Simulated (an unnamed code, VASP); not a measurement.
# Sn: VASP beside the unnamed code

```
CELL_PARAMETERS angstrom
-1.85220 1.85220 1.85220
1.85220 -1.85220 1.85220
1.85220 1.85220 -1.85220
ATOMIC_POSITIONS crystal
Sn 0.00000 0.00000 0.00000
```

Alike in both runs: functional LDA; k mesh 12 × 12 × 12; occupations fermi-dirac, width 0.1 eV; no spin polarisation.

The unnamed code relaxed the structure, and its values are those at the end. VASP's run is a single point on that final structure, the one shown.

```csv
,VASP,unnamed code
version,VASP 6.6.1,unnamed code
potentials or method,"VASP PAW LDA potentials, release 64 (Sn_d), cutoff 520 eV","plane waves (420 eV) with PAW, scalar-relativistic"
valence electrons in the cell,14,14
```

```csv
,VASP,unnamed code,unnamed code less VASP
pressure (GPa),-0.1,0.0,+0.02
```

LDA's correlation is that of Perdew and Zunger in VASP and of Perdew and Wang (1992) in the unnamed code.

Cost of the runs:

- unnamed code: 2.7 s of wall time on 2 threads of an Arm Neoverse V2.

Each time is that of a single run on a shared host, so it is rough. The unnamed code's time covers its whole relaxation, of 4 steps. The unnamed code was a development build.
